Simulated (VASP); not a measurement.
A run of VASP 6.6.1:

File INCAR:

```
SYSTEM = Sb
ALGO = Normal ; EDIFF = 1E-6
ENCUT = 500 ; GGA = PS
GGA_COMPAT = .False. ; ISIF = 2
ISMEAR = -1 ; LASPH = .True.
LCHARG = .False. ; LREAL = .False.
LWAVE = .False. ; NBANDS = 8
NELM = 120 ; PREC = Accurate
SIGMA = 0.05
```

File KPOINTS:

```
k-points
0
Gamma
  15 15 15
  0 0 0
```

The input POSCAR:

```
Sb
1.0
    2.4227437979      0.0000000000      0.0000000000
    0.0000000000      2.4227437979      0.0000000000
    0.0000000000      0.0000000000      2.4227437979
Sb
1
Direct
    0.0000000000      0.0000000000      0.0000000000
```

Potentials or basis: VASP PAW PBE potentials, release 64 (Sb).

Launch:

```sh
$ cat potpaw_PBE.64/Sb/POTCAR > POTCAR
$ mpirun -np 1 vasp_std > vasp.out
```

Hardware: 1 thread of Intel Xeon 8481C, on a shared host.

How long does it take, and how much memory?

Run time: 17 s on 1 thread of Intel Xeon 8481C, on a shared host, peak memory 0.12 GiB. Counts: scf iterations 12, k points 120.
